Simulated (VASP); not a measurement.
H2: relaxation of the atoms with LDA

The system is H2, in a box.

```
H
1.0
    12.00000    0.00000    0.00000
     0.00000   12.50000    0.00000
     0.00000    0.00000   13.00000
H
2
Direct
  0.50000 0.50000 0.52846
  0.50000 0.50000 0.47154
```

```yaml
Program: VASP 6.6.1
Task: relaxation of the atoms
Functional: LDA
Potentials_or_basis: VASP PAW LDA potentials, release 64 (H)
Cutoff: 450 eV
k_mesh: 1 × 1 × 1
Occupations: gaussian, width 0.05 eV
Spin: no spin polarisation
Dipole_correction: no
Further_INCAR_settings: ALGO = Normal; EDIFF = 1e-07; NELMDL = -8; IBRION = 2; EDIFFG = -0.005; NSW = 80
```

```
Energy gained by relaxing       : 5.8 meV/atom
Ionic steps                     : 15
Gap between the frontier levels : 10.05 eV
```

Forces on the atoms (eV/Å):
```
H    0.000  0.000  0.003
H    0.000  0.000 -0.003
```

Step by step:
```
step  energy change (eV)  largest force (eV/Å)  pressure (GPa)
   1              0.0000                0.9099            0.01
   2              0.0421                1.6372           -0.04
   3             -0.0116                0.0056           -0.01
   4             -0.0116                0.0112           -0.01
   5             -0.0116                0.0109           -0.01
   6             -0.0116                0.0098           -0.01
   7             -0.0116                0.0098           -0.01
   8             -0.0116                0.0097           -0.01
   9             -0.0116                0.0097           -0.01
  10             -0.0116                0.0096           -0.01
  11             -0.0116                0.0094           -0.01
  12             -0.0116                0.0089           -0.01
  13             -0.0116                0.0081           -0.01
  14             -0.0116                0.0064           -0.01
  15             -0.0116                0.0030           -0.01
```

Final structure:
```cif
data_structure
_symmetry_space_group_name_H-M 'P 1'
_symmetry_Int_Tables_number 1
_cell_length_a 12.0000
_cell_length_b 12.5000
_cell_length_c 13.0000
_cell_angle_alpha 90.000
_cell_angle_beta 90.000
_cell_angle_gamma 90.000
_cell_volume 1950.00
loop_
_atom_site_label
_atom_site_type_symbol
_atom_site_fract_x
_atom_site_fract_y
_atom_site_fract_z
_atom_site_occupancy
H1 H 0.50000 0.50000 0.52946 1
H2 H 0.50000 0.50000 0.47054 1
```

Levels at points of the mesh, in eV from the valence-band top:
| k point | band 1 | band 2 | band 3 | band 4 |
| --- | --- | --- | --- | --- |
| (0.00, 0.00, 0.00) | 0.00 | 10.05 | 10.36 | 10.83 |

Wall time 2.5 min on 1 thread of Intel(R) Xeon(R) Processor (Emerald Rapids), on a shared host, peak memory 0.77 GiB.
